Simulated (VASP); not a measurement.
Runs of VASP 6.6.1 on CuPd. The structure is that of space group Pm-3m (No. 221), or close to it. The cells are those of the table. 

```csv
task,cell,k mesh,smearing,gap on the mesh (eV),pressure (GPa)
single point,"a = 2.930 Å, 2 atoms",14 × 14 × 14,fermi-dirac 0.15 eV,none,0.5
single point,"a = 2.950 Å, 2 atoms",14 × 14 × 14,fermi-dirac 0.15 eV,none,-3.2
single point,"a = 2.933 Å, 2 atoms",6 × 6 × 6,gaussian 0.1 eV,none,(a)
relaxation of cell and atoms,"relaxed to 25 GPa from a = 2.896 Å, 2 atoms",14 × 14 × 14,fermi-dirac 0.15 eV,none,25.0
single point,"a = 2.988 Å, 2 atoms",6 × 6 × 6,gaussian 0.1 eV,none,-9.5
```

Alike in all rows: level LDA; potentials or basis VASP PAW LDA potentials, release 64 (Cu, Pd); no spin polarisation; cutoff (eV) 600.

Task: Estimate the missing entries.

Result: (a) 0.6.

Caveats: the cell stands under tension (at least some runs); the cell is relaxed towards a set pressure, so the run minimises the enthalpy, not the energy (at least some runs).

A k mesh can miss the band edges, and the runs leave out spin-orbit coupling on Pd.

A gap of «none» marks levels without a gap at the run's occupations.

Wall-clock times with 2 atoms in the input: LDA single point (4 runs), 6.9 to 36 s each; LDA cell relaxation, 99 s. They ran on one MPI rank of various AMD EPYC and Intel Xeon processors. Launch command: `mpirun -np 1 vasp_std > vasp.out`. Each time covers all that its run computed. The hosts were shared, so the times are rough.
